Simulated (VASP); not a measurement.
Input of a VASP 6.6.1 run:

INCAR

```
PREC = Accurate ; ENCUT = 600
EDIFF = 1E-6 ; ISMEAR = 0
SIGMA = 0.01 ; LREAL = F
LASPH = T ; NELM = 120
ALGO = Normal ; ISIF = 2
LWAVE = F ; LCHARG = F
GGA = CA ; NBANDS = 11
GGA_COMPAT = F
```

File KPOINTS:

```
Automatic mesh
0
Gamma
  9 9 9
```

The input POSCAR:

```
C
1.0
    0.0247332548      1.7886957658      1.7886957658
    1.7886957658      0.0247332548      1.7886957658
    1.7886957658      1.7886957658      0.0247332548
C
2
Direct
    0.0001080990      0.0001080990      0.0001080990
    0.2498919010      0.2498919010      0.2498919010
```

Potentials or basis: VASP PAW LDA potentials, release 64 (C).

Run with:

```bash
$ cat potpaw_LDA.64/C/POTCAR > POTCAR
$ mpirun -np 1 vasp_std > vasp.out
```

Question: What does it give for the pressure?

Answer: -7.0 GPa.

Question: What does it give for the band gap on the k mesh?

Answer: 4.12 eV (least direct gap 5.13 eV).

Question: Predict the largest force.

Answer: 0.010 eV/Å.

Forces in eV/Å, atoms in the order of the input:
```
C    0.006  0.006  0.006
C   -0.006 -0.006 -0.006
```

Caveat: the cell stands under tension. A k mesh can miss the band edges.

The LDA single point behind this (2 atoms in its input) took 11 s on one MPI rank of Intel Xeon 8481C. The host was shared with other jobs.
